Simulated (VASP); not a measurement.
# SiB4Mo (F-43m) in VASP: further runs

SiB4Mo is run at these levels: PBE; tasks: single point, relaxation of cell and atoms.

Program: VASP 6.6.1. These are calculated values, not measurements. Logs are shortened: lines on timing, memory, paths and dates and some standing lists are left out, and cuts for length are marked.

**1. The cell of the first run**

It takes space group F-43m (No. 216, cubic). The conventional cell has a = 5.909 Å, b = 5.909 Å, c = 5.909 Å, α = 90.00°, β = 90.00°, γ = 90.00°. Within 3.3 Å of Si (site symmetry -43m) lie 12 B at 2.48 Å and 4 Mo at 2.56 Å. Within 2.5 Å of B (site symmetry 3m) lie 6 B at 1.86 to 2.32 Å and 3 Mo at 2.43 Å and 3 Si at 2.48 Å. Mo (site symmetry -43m) has 12 B at 2.43 Å and 4 Si at 2.56 Å within 3.2 Å.

The cell was generated, and may not be a known phase.

**2. Single point, PBE**

The input, INCAR:

```
SYSTEM = SiB4Mo
PREC     = Accurate       ! precision mode
ENCUT    = 520            ! plane-wave cutoff, eV
EDIFF    = 1E-6           ! SCF threshold, eV
ISMEAR   = 0              ! smearing method
SIGMA    = 0.1            ! smearing width, eV
LREAL    = .FALSE.        ! projectors in reciprocal space
LASPH    = .TRUE.         ! aspherical terms in the spheres
NELM     = 80             ! most SCF steps
ALGO     = Normal         ! electronic algorithm
ISIF     = 2              ! what is computed and relaxed
LWAVE    = .FALSE.        ! write WAVECAR
LCHARG   = .TRUE.         ! write CHGCAR
GGA      = PE             ! functional
LELF     = .TRUE.         ! ELF
LVHAR    = .TRUE.       
NBANDS   = 24             ! bands
```

The input, KPOINTS:

```
regular mesh
0
G
  6 6 6
  0 0 0
```

The input, POSCAR:

```
SiB4Mo
1.0
    0.0000000000      2.9545370563      2.9545370563
    2.9545370563      0.0000000000      2.9545370563
    2.9545370563      2.9545370563      0.0000000000
Si B Mo
1 4 1
Direct
    0.0000000000      0.0000000000      0.0000000000
    0.8343246043      0.3885584652      0.3885584652
    0.3885584652      0.3885584652      0.3885584652
    0.3885584652      0.8343246043      0.3885584652
    0.3885584652      0.3885584652      0.8343246043
    0.7500000000      0.7500000000      0.7500000000
```

Potentials or basis: VASP PAW PBE potentials, release 64 (Si, B, Mo_sv).

On the command line:

```
cat potpaw_PBE.64/Si/POTCAR potpaw_PBE.64/B/POTCAR potpaw_PBE.64/Mo_sv/POTCAR > POTCAR
mpirun -np 1 vasp_std > vasp.out
```

OUTCAR:

```text
SYSTEM = SiB4Mo
   PREC = Accurate
   ENCUT = 520
   EDIFF = 1E-6
   ISMEAR = 0
   LREAL = .FALSE.
   LASPH = .TRUE.
   NELM = 80
   ISIF = 2
   GGA = PE

 ion  position               nearest neighbor table
   1  0.000  0.000  0.000-   2 2.48   4 2.48   5 2.48   3 2.48   3 2.48   3 2.48   2 2.48   2 2.48
                             5 2.48   4 2.48   4 2.48   5 2.48   6 2.56   6 2.56   6 2.56   6 2.56
   2  0.834  0.389  0.389-   3 1.86   4 1.86   5 1.86   6 2.43   6 2.43   6 2.43   1 2.48   1 2.48
                             1 2.48
   3  0.389  0.389  0.389-   2 1.86   4 1.86   5 1.86   6 2.43   6 2.43   6 2.43   1 2.48   1 2.48
                             1 2.48
   4  0.389  0.834  0.389-   2 1.86   3 1.86   5 1.86   6 2.43   6 2.43   6 2.43   1 2.48   1 2.48
                             1 2.48
   5  0.389  0.389  0.834-   2 1.86   3 1.86   4 1.86   6 2.43   6 2.43   6 2.43   1 2.48   1 2.48
                             1 2.48
   6  0.750  0.750  0.750-   4 2.43   5 2.43   2 2.43   5 2.43   2 2.43   4 2.43   3 2.43   3 2.43
                             3 2.43   2 2.43   4 2.43   5 2.43   1 2.56   1 2.56   1 2.56   1 2.56

  LATTYP: Found a face centered cubic cell.
 ALAT       =     5.9090741126

  Lattice vectors:

 A1 = (   0.0000000000,   2.9545370563,   2.9545370563)
 A2 = (   2.9545370563,   0.0000000000,   2.9545370563)
 A3 = (   2.9545370563,   2.9545370563,   0.0000000000)

Analysis of symmetry for initial positions (statically):
=====================================================================
 Subroutine PRICEL returns:
 Original cell was already a primitive cell.

 Routine SETGRP: Setting up the symmetry group for a
 face centered cubic supercell.

 Subroutine GETGRP returns: Found 24 space group operations
 (whereof 24 operations were pure point group operations)
 out of a pool of 48 trial point group operations.

The static configuration has the point symmetry T_d .

Analysis of symmetry for dynamics (positions and initial velocities):
=====================================================================
 Subroutine PRICEL returns:
 Original cell was already a primitive cell.

 Routine SETGRP: Setting up the symmetry group for a
 face centered cubic supercell.

 Subroutine GETGRP returns: Found 24 space group operations
 (whereof 24 operations were pure point group operations)
 out of a pool of 48 trial point group operations.

The dynamic configuration has the point symmetry T_d .

 Subroutine INISYM returns: Found 24 space group operations
 (whereof 24 operations are pure point group operations),
 and found     1 'primitive' translations

----------------------------------------------------------------------------------------

                                     Primitive cell

  volume of cell :      51.5820

  direct lattice vectors                    reciprocal lattice vectors
     0.000000000  2.954537056  2.954537056    -0.169231250  0.169231250  0.169231250
     2.954537056  0.000000000  2.954537056     0.169231250 -0.169231250  0.169231250
     2.954537056  2.954537056  0.000000000     0.169231250  0.169231250 -0.169231250

  length of vectors
     4.178346376  4.178346376  4.178346376     0.293117124  0.293117124  0.293117124

  position of ions in fractional coordinates (direct lattice)
     0.000000000  0.000000000  0.000000000
     0.834324604  0.388558465  0.388558465
     0.388558465  0.388558465  0.388558465
     0.388558465  0.834324604  0.388558465
     0.388558465  0.388558465  0.834324604
     0.750000000  0.750000000  0.750000000

  ion indices of the primitive-cell ions
   primitive index   ion index
                 1           1
                 2           2
                 3           3
                 4           4
                 5           5
                 6           6

----------------------------------------------------------------------------------------

 KPOINTS: regular mesh

Automatic generation of k-mesh.
 Grid dimensions read from file:
 generate k-points for:    6    6    6

 Generating k-lattice:

  Cartesian coordinates                     Fractional coordinates (reciprocal lattice)
    -0.028205208  0.028205208  0.028205208     0.166666667  0.000000000  0.000000000
     0.028205208 -0.028205208  0.028205208     0.000000000  0.166666667  0.000000000
     0.028205208  0.028205208 -0.028205208     0.000000000  0.000000000  0.166666667

  Length of vectors
     0.048852854  0.048852854  0.048852854

  Shift w.r.t. Gamma in fractional coordinates (k-lattice)
     0.000000000  0.000000000  0.000000000

 Subroutine IBZKPT returns following result:
 ===========================================

 Found     16 irreducible k-points:

 Following reciprocal coordinates:
            Coordinates               Weight
  0.000000  0.000000  0.000000      1.000000
  0.166667  0.000000  0.000000      8.000000
  0.333333  0.000000  0.000000      8.000000
  0.500000  0.000000  0.000000      4.000000
  0.166667  0.166667  0.000000      6.000000
  0.333333  0.166667  0.000000     24.000000
[... 8 lines left out ...]
 -0.333333  0.333333  0.166667     24.000000
 -0.333333  0.500000  0.166667     12.000000
   k-points           NKPTS =     16   k-points in BZ     NKDIM =     16   number of bands    NBANDS=     24
   number of dos      NEDOS =    301   number of ions     NIONS =      6
   total plane-waves  NPLWV =  32768
   dimension x,y,z NGX =    32 NGY =   32 NGZ =   32
   dimension x,y,z NGXF=    64 NGYF=   64 NGZF=   64
   ions per type =               1   4   1
   NGX,Y,Z   is equivalent  to a cutoff of  12.73, 12.73, 12.73 a.u.
   NGXF,Y,Z  is equivalent  to a cutoff of  25.46, 25.46, 25.46 a.u.
 SYSTEM =  SiB4Mo
   PREC   = accura    normal or accurate (medium, high low for compatibility)
   ISTART =      0    job   : 0-new  1-cont  2-samecut
   ICHARG =      2    charge: 1-file 2-atom 10-const
   ISPIN  =      1    spin polarized calculation?
   LNONCOLLINEAR =      F non collinear calculations
   LSORBIT =      F    spin-orbit coupling
   LASPH  =      T    aspherical Exc in radial PAW
   ENCUT  =  520.0 eV  38.22 Ry    6.18 a.u.   7.77  7.77  7.77*2*pi/ulx,y,z
   NELM   =     80;   NELMIN=  2; NELMDL= -5     # of ELM steps
   EDIFF  = 0.1E-05   stopping-criterion for ELM
   LREAL  =      F    real-space projection
   EDIFFG = 0.1E-04   stopping-criterion for IOM
   NSW    =      0    number of steps for IOM
   IBRION =     -1    ionic relax: 0-MD 1-quasi-New 2-CG
   NFREE  =      0    steps in history (QN), initial steepest desc. (CG)
   ISIF   =      2    stress and relaxation
   ISYM   =      2    0-nonsym 1-usesym 2-fastsym
   POTIM  = 0.5000    time-step for ionic-motion
   TEBEG  =    0.0;   TEEND  =   0.0 temperature during run
   PSTRESS=    0.0 pullay stress
   NELECT =      30.0000    total number of electrons
   NUPDOWN=      -1.0000    fix difference up-down
   EMIN   =  10.00;   EMAX   =-10.00  energy-range for DOS
   EFERMI =   0.00;   METHOD = LEGACY
   ISMEAR =     0;   SIGMA  =   0.10  broadening in eV -4-tet -1-fermi 0-gaus
   EFERMI_NEDOS =   21; number of points for ismear=-14 and -15
   IALGO  =     38    algorithm
   IMIX   =      4    mixing-type and parameters
     AMIX     =   0.40;   BMIX     =  1.00
     AMIX_MAG =   1.60;   BMIX_MAG =  1.00
  volume/ion in A,a.u.               =       8.60        58.02
  Fermi-wavevector in a.u.,A,eV,Ry     =   1.366519  2.582347 25.407184  1.867375
  Thomas-Fermi vector in A             =   2.492653
   LORBIT       =      0    0 simple, 1 ext, 2 COOP (PROOUT), +10 PAW based schemes
   GGA     = PE    functional components
   LHFCALC =     F    Hartree Fock is set to
   AEXX    =    0.0000 exact exchange contribution
   IVDW    =     0    specifies the selected vdW correction
   LEPSILON=     F    determine dielectric tensor
   LRPA    =     F    only Hartree local field effects (RPA)
 non-spin polarized calculation
 Gauss-broadening in eV      SIGMA  =   0.10
  energy-cutoff  :      520.00
  volume of cell :       51.58
 maximum number of plane-waves:      1411
   NGX = 15   NGY = 15   NGZ = 15

 number of electron      30.0000003 magnetization

 Free energy of the ion-electron system (eV)
  ---------------------------------------------------
  ext. energy  EPLUGINS =         0.00000000
  ---------------------------------------------------
  free energy    TOTEN  =       -39.88048435 eV

  energy without entropy =      -39.87911403  energy(sigma->0) =      -39.87979919

 E-fermi :  12.0002     XC(G=0): -12.8552

 val. band max:       11.7432381091   @ k =   0.5000   0.3333   0.0000
 cond. band min:      12.0981440330   @ k =   0.5000   0.0000   0.0000
 fundamental gap:      0.3549059239
 Fermi energy:        12.0001768456

 k-point     1 :       0.0000    0.0000    0.0000
  band No.  band energies     occupation
      1     -49.5282      2.00000
      2     -23.7615      2.00000
      3     -23.7615      2.00000
      4     -23.7615      2.00000
      5      -4.4633      2.00000
      6       2.5898      2.00000
[... 16 lines left out ...]
     23      16.1900      0.00000
     24      20.2341      0.00000

 k-point     2 :       0.1667    0.0000    0.0000
  band No.  band energies     occupation
      1     -49.5278      2.00000
      2     -23.7729      2.00000
      3     -23.7634      2.00000
      4     -23.7634      2.00000
      5      -4.1473      2.00000
      6       1.4557      2.00000
[... 16 lines left out ...]
     23      16.6180      0.00000
     24      19.8187      0.00000

 k-point     3 :       0.3333    0.0000    0.0000
  band No.  band energies     occupation
      1     -49.5270      2.00000
      2     -23.7957      2.00000
      3     -23.7672      2.00000
      4     -23.7672      2.00000
      5      -3.2979      2.00000
      6      -0.0041      2.00000
[... 16 lines left out ...]
     23      16.7262      0.00000
     24      18.9414      0.00000
[... 298 lines left out ...]
 k-point    15 :      -0.3333    0.3333    0.1667
  band No.  band energies     occupation
      1     -49.5262      2.00000
      2     -23.7977      2.00000
      3     -23.7869      2.00000
      4     -23.7755      2.00000
      5      -2.1139      2.00000
      6      -0.1817      2.00000
[... 16 lines left out ...]
     23      17.3243      0.00000
     24      18.8614      0.00000

 k-point    16 :      -0.3333    0.5000    0.1667
  band No.  band energies     occupation
      1     -49.5261      2.00000
      2     -23.7995      2.00000
      3     -23.7860      2.00000
      4     -23.7794      2.00000
      5      -1.9459      2.00000
      6       0.2382      2.00000
[... 16 lines left out ...]
     23      17.8903      0.00000
     24      18.0118      0.00000

------------------------ aborting loop because EDIFF is reached ----------------------------------------

  FORCE on cell =-STRESS in cart. coord.  units (eV):
  Direction    XX          YY          ZZ          XY          YZ          ZX
  --------------------------------------------------------------------------------------
  -------------------------------------------------------------------------------------
  Total        0.0380922      0.0380922      0.0380922      0.0000000     -0.0000000      0.0000000
  in kB        1.1831731      1.1831731      1.1831731      0.0000000     -0.0000000      0.0000000
  external PRESSURE =       1.1831731 kB  Pullay stress =       0.0000000 kB

 VOLUME and BASIS-vectors are now :
 -----------------------------------------------------------------------------
  energy-cutoff  :      520.00
  volume of cell :       51.58
      direct lattice vectors                 reciprocal lattice vectors
     0.000000000  2.954537056  2.954537056    -0.169231250  0.169231250  0.169231250
     2.954537056  0.000000000  2.954537056     0.169231250 -0.169231250  0.169231250
     2.954537056  2.954537056  0.000000000     0.169231250  0.169231250 -0.169231250

 POSITION                                       TOTAL-FORCE (eV/Angst)
 -----------------------------------------------------------------------------------
      0.00000      0.00000      0.00000        -0.000000     -0.000000     -0.000000
      2.29602      3.61305      3.61305        -0.035541      0.035541      0.035541
      2.29602      2.29602      2.29602        -0.035541     -0.035541     -0.035541
      3.61305      2.29602      3.61305         0.035541     -0.035541      0.035541
      3.61305      3.61305      2.29602         0.035541      0.035541     -0.035541
      4.43181      4.43181      4.43181        -0.000000     -0.000000     -0.000000
 -----------------------------------------------------------------------------------
    total drift:                               -0.000000     -0.000000     -0.000000

  FREE ENERGIE OF THE ION-ELECTRON SYSTEM (eV)
  ---------------------------------------------------
  free  energy   TOTEN  =       -39.8804843511 eV

  energy  without entropy=      -39.8791140336  energy(sigma->0) =      -39.87979919
```

It took 27 s on 1 thread of Intel Xeon 8481C, shared host; peak memory 0.18 GiB.

Results:

```
Free energy            : -39.8805 eV
Pressure               : 0.1 GPa
Largest force          : 0.062 eV/Å
Band gap on the k mesh : zero (bands 15 and 16 overlap by 0.39 eV)
```

Forces on the atoms (eV/Å):
```
Si   0.000  0.000  0.000
B   -0.036  0.036  0.036
B   -0.036 -0.036 -0.036
B    0.036 -0.036  0.036
B    0.036  0.036 -0.036
Mo   0.000  0.000  0.000
```

**3. Single point, PBE**

This run uses another cell than the first one, of 10.09 Å³/atom.

The input, INCAR:

```
SYSTEM = SiB4Mo
PREC = Accurate
ENCUT = 520
EDIFF = 1E-6
ISMEAR = 0
SIGMA = 0.1
LREAL = .FALSE.
LASPH = .TRUE.
NELM = 80
ALGO = Normal
ISIF = 2
LWAVE = .FALSE.
LCHARG = .FALSE.
GGA = PE
NBANDS = 24
```

The input, KPOINTS:

```
Automatic mesh
0
G
  6 6 6
  0 0 0
```

The input, POSCAR:

```
SiB4Mo
1.0
    0.0000000000      3.1164738900      3.1164738900
    3.1164738900      0.0000000000      3.1164738900
    3.1164738900      3.1164738900      0.0000000000
Si B Mo
1 4 1
Direct
    0.0000000000      0.0000000000      0.0000000000
    0.8728322400      0.3757225900      0.3757225900
    0.3757225900      0.3757225900      0.3757225900
    0.3757225900      0.8728322400      0.3757225900
    0.3757225900      0.3757225900      0.8728322400
    0.7500000000      0.7500000000      0.7500000000
```

Potentials or basis: VASP PAW PBE potentials, release 64 (Si, B, Mo_sv).

On the command line:

```
cat potpaw_PBE.64/Si/POTCAR potpaw_PBE.64/B/POTCAR potpaw_PBE.64/Mo_sv/POTCAR > POTCAR
mpirun -np 1 vasp_std > vasp.out
```

Wall time 39 s (1 thread of Intel Xeon 8481C, shared host); peak memory 0.21 GiB.

The run converged. Its results:

```yaml
Free_energy: -38.6068 eV
Pressure: -31.5 GPa
Largest_force: 0.225 eV/Å
Band_gap_on_the_k_mesh: zero (bands 15 and 16 overlap by 1.05 eV)
```

Forces on the atoms (eV/Å):
```
Si   0.000  0.000  0.000
B    0.130 -0.130 -0.130
B    0.130  0.130  0.130
B   -0.130  0.130 -0.130
B   -0.130 -0.130  0.130
Mo   0.000  0.000  0.000
```

Levels at points of the mesh, in eV from the Fermi level:
| k point | band 13 | band 14 | band 15 | band 16 | band 17 | band 18 |
| --- | --- | --- | --- | --- | --- | --- |
| (0.00, 0.00, 0.00) | -4.05 | -4.05 | -4.05 | 0.90 | 0.90 | 0.90 |
| (0.50, 0.00, 0.00) | -3.02 | -3.02 | 0.88 | 1.11 | 1.53 | 1.53 |
| (0.50, 0.50, 0.00) | -2.38 | -1.11 | -0.26 | 0.12 | 1.45 | 1.45 |

Caveat: the cell stands under tension.

**4. Relaxation of cell and atoms, PBE**

This run uses another cell than the first one, of 10.09 Å³/atom.

The input, INCAR:

```
ALGO = Normal
EDIFF = 1E-6
EDIFFG = -0.04
ENCUT = 600
GGA = PE
IBRION = 2
ISIF = 3
ISMEAR = 0
LASPH = True
LCHARG = False
LREAL = False
LWAVE = False
NELM = 60
NSW = 90
PREC = Accurate
SIGMA = 0.1
```

The input, KPOINTS:

```
k-points
0
Gamma
  6 6 6
```

POSCAR is that of step 3.

On the command line:

```
cat potpaw_PBE.64/Si/POTCAR potpaw_PBE.64/B/POTCAR potpaw_PBE.64/Mo_sv/POTCAR > POTCAR
mpirun -np 1 vasp_std > vasp.out
```

Wall time 5.6 min (1 thread of Intel Xeon 8481C, shared host); peak memory 0.23 GiB.

It converged, with:

```
Free energy                           : -39.8905 eV
Relaxed volume                        : 8.59 Å³/atom
Relaxed cell                          : a = 4.176 Å, b = 4.176 Å, c = 4.176 Å, α = 60.00°, β = 60.00°, γ = 60.00°
Space group after relaxing (to 0.1 Å) : F-43m (No. 216)
Energy gained by relaxing             : 213.7 meV/atom
Ionic steps                           : 15
Pressure after relaxing               : 0.0 GPa
Band gap on the k mesh                : zero (bands 15 and 16 overlap by 0.48 eV)
```

The path:
| step | energy change (eV) | largest force (eV/Å) | pressure (GPa) | volume (Å³) |
| --- | --- | --- | --- | --- |
| 1 | 0.0000 | 0.2256 | -31.52 | 60.54 |
| 2 | -0.5186 | 0.0668 | 40.05 | 44.76 |
| 3 | -1.1671 | 0.1948 | -0.49 | 50.62 |
| 4 | -1.1672 | 0.1924 | 0.51 | 50.43 |
| 5 | -1.1741 | 0.2063 | 0.58 | 50.43 |
| 6 | -1.1990 | 0.2721 | 1.02 | 50.44 |
| 7 | -1.2578 | 0.1963 | 3.18 | 50.46 |
| 8 | -1.0399 | 1.6739 | 13.17 | 50.49 |
| 9 | -1.2648 | 0.1068 | 3.90 | 50.46 |
| 10 | -1.2671 | 0.0265 | 4.79 | 50.47 |
| 11 | -1.2699 | 0.0575 | 4.44 | 50.59 |
| 12 | -1.2737 | 0.1659 | 3.46 | 50.95 |
| 13 | -1.2768 | 0.1286 | 2.68 | 51.07 |
| 14 | -1.2816 | 0.0357 | 0.80 | 51.38 |
| 15 | -1.2820 | 0.0012 | 0.03 | 51.51 |

Final structure:
```
Si B Mo
1.0
     0.00000    2.95317    2.95317
     2.95317    0.00000    2.95317
     2.95317    2.95317    0.00000
Si B Mo
1 4 1
Direct
  0.00000 0.00000 0.00000
  0.83596 0.38801 0.38801
  0.38801 0.38801 0.38801
  0.38801 0.83596 0.38801
  0.38801 0.38801 0.83596
  0.75000 0.75000 0.75000
```

Levels at points of the mesh, in eV from the Fermi level:
```
           k point  band 12  band 13  band 14  band 15  band 16  band 17  band 18  band 19
(0.00, 0.00, 0.00)    -3.47    -3.47    -3.47    -2.79     0.71     0.71     0.71     3.76
(0.50, 0.00, 0.00)    -4.36    -3.48    -3.48     0.12     1.60     2.56     2.56     2.95
(0.50, 0.50, 0.00)    -3.20    -3.20    -1.21    -0.98    -0.36     1.77     1.77     2.51
```

**5. Overview**

```csv
task,cell,cutoff (eV),gap on the mesh (eV),pressure (GPa),largest force (eV/Å)
single point,"a = 4.178 Å, angles 60.0°, 6 atoms, atomic positions A",520,none,0.1,0.06
single point,"a = 4.407 Å, angles 60.0°, 6 atoms, atomic positions B",520,none,-31.5,0.23
relaxation of cell and atoms,"relaxed from a = 4.407 Å, angles 60.0°, 6 atoms, atomic positions B",600,none,0.0,-
```

Alike in all rows: level PBE; potentials or basis VASP PAW PBE potentials, release 64 (Si, B, Mo_sv); no spin polarisation; k mesh 6 × 6 × 6; smearing gaussian 0.1 eV.

Caveats: the cell stands under tension (at least some runs).

Total energies depend on the potentials used, so only differences within one code and one set of settings carry meaning.

The gap in the log of VASP goes by the Fermi energy; the results here count the filled bands.